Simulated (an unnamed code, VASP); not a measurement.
BaF2: VASP beside the unnamed code

```
Ba F
1.0
     0.00000    2.94505    3.17755
     2.94505    0.00000    3.17755
     2.94505    2.94505    0.00000
Ba F
1 2
Direct
  0.00000 0.00000 0.00000
  0.25000 0.25000 0.25000
  0.75000 0.75000 0.75000
```

Change from the starting cell: strain -0.050 along x and y, +0.025 along z, atoms carried along.

Alike in both runs: task single point; functional PBE; k mesh 6 × 6 × 6; occupations gaussian, width 0.05 eV; no spin polarisation.

|  | VASP | unnamed code |
| --- | --- | --- |
| version | VASP 6.6.1 | unnamed code |
| potentials or method | VASP PAW PBE potentials, release 64 (Ba_sv, F), cutoff 600 eV | scalar-relativistic, plane waves, PAW |
| valence electrons in the cell | 24 | 24 |

|  | VASP | unnamed code | unnamed code less VASP |
| --- | --- | --- | --- |
| gap on the k mesh at the Fermi level (eV) | 6.97 | 7.05 | +0.082 |
| least direct gap on the mesh (eV) | 7.05 | 7.15 | +0.103 |
| pressure (GPa) | 8.1 | 6.7 | -1.46 |
| traceless stress, the component that is largest in VASP (GPa) | -2.40 | -2.51 | -0.110 |

The functional is the same, so the differences come from potentials, cutoffs and numerics.

Spin-orbit coupling is off throughout.

Run times:

- unnamed code: 1.8 s of wall time on 1 thread of an Intel Xeon Platinum 8259CL (Skylake/Cascade Lake), started by `dft run input.yaml --threads 1 --pin off --max-ram 2560MiB --backend cpu --events-out ev --progress --plain --runs-dir out`.

Each run was timed once on a shared host, so it is rough. A run may also have computed things that aren't shown. The unnamed code was a development build.
